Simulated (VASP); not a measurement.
A run of VASP 6.6.1 is set up as follows.

Contents of POSCAR:

```
AlGaN2
1.0
    3.1385264252      0.0000000000      0.0000000000
    0.0000000000      3.1385264252      0.0000000000
    0.0000000000      0.0000000000      4.4223567397
Al Ga N
1 1 2
Direct
    0.5000000000      0.5000000000      0.5000000000
    0.0000000000      0.0000000000      0.0000000000
    0.5540717536      0.0540717536      0.7390831718
    0.0000000000      0.5000000000      0.2609168282
```

Contents of INCAR.step1:

```
ALGO = Normal
EDIFF = 1E-5
ENCUT = 660
GGA = PE
GGA_COMPAT = F
ISMEAR = 0
LASPH = T
LCHARG = F
LREAL = F
LWAVE = T
NBANDS = 21
NELM = 120
PREC = Accurate
SIGMA = 0.05
```

File INCAR.step2:

```
ALGO = Normal
EDIFF = 1E-6
ENCUT = 660
GGA_COMPAT = F
ISIF = 2
ISMEAR = 0
ISTART = 1
LASPH = T
LCHARG = T
LELF = T
LMIXTAU = T
LREAL = F
LVHAR = T
LWAVE = F
METAGGA = R2SCAN
NBANDS = 21
NELM = 120
PREC = Accurate
SIGMA = 0.05
```

The input KPOINTS:

```
k-points
0
Gamma
  8 8 6
```

Potentials or basis: VASP PAW PBE potentials, release 64 (Al, Ga_d, N).

The run is started by

```console
$ cat potpaw_PBE.64/Al/POTCAR potpaw_PBE.64/Ga_d/POTCAR potpaw_PBE.64/N/POTCAR > POTCAR
$ cp INCAR.step1 INCAR
$ mpirun -np 1 vasp_std > vasp.out
$ cp INCAR.step2 INCAR
$ mpirun -np 1 vasp_std > vasp.out
```

(1) Estimate the band gap on the k mesh.

(2) Predict the largest force.

(3) Predict the pressure.

## Answers

(1) 3.11 eV.

(2) 3.835 eV/Å.

(3) 4.0 GPa.

Caveat: the cell differs from its parent crystal (atom 3 (N) moved +0.240 Å along Cartesian [1 1 0]); the cell stands under pressure; the PAW data sets were made with another functional, which shifts forces and pressure a little.

The r2SCAN single point behind this (4 atoms in its input) needed 16 min of wall time on one MPI rank of virtual AMD Turin. The host was shared with other jobs, which can slow a run.
